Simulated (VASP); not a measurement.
Here is a VASP 6.6.1 calculation.

The input INCAR:

```
  PREC = Accurate
  ENCUT = 520
  EDIFF = 1E-6
  ISMEAR = 0
  SIGMA = 0.1
  LREAL = F
  LASPH = T
  NELM = 60
  ALGO = Normal
  ISIF = 2
  LWAVE = F
  LCHARG = F
  GGA = PE
  NBANDS = 21
```

File KPOINTS:

```
Automatic mesh
0
Gamma
  12 12 10
```

File POSCAR:

```
Si5C
1.0
    4.4446223919      0.0000000000      0.0000000000
   -2.2223111959      3.8491559016      0.0000000000
    0.0000000000      0.0000000000      4.5237027028
Si C
5 1
Direct
    0.6737867623      0.0000000000      0.0000000000
    0.3262132377      0.3262132377      0.0000000000
    0.0000000000      0.6737867623      0.0000000000
    0.6666666667      0.3333333333      0.5000000000
    0.3333333333      0.6666666667      0.5000000000
    0.0000000000      0.0000000000      0.5000000000
```

Potentials or basis: VASP PAW PBE potentials, release 64 (Si, C).

Launch:

```sh
$ cat potpaw_PBE.64/Si/POTCAR potpaw_PBE.64/C/POTCAR > POTCAR
$ mpirun -np 1 vasp_std > vasp.out
```

Question: Estimate the band gap on the k mesh.

Answer: Zero (bands 12 and 13 overlap by 5.03 eV).

Question: Estimate the pressure.

Answer: 0.0 GPa.

Time and hardware: the PBE single point behind this (6 atoms in its input) took 62 s of wall time on one MPI rank of Intel Xeon 6975P-C (Granite Rapids). The host was shared, so the time is rough.
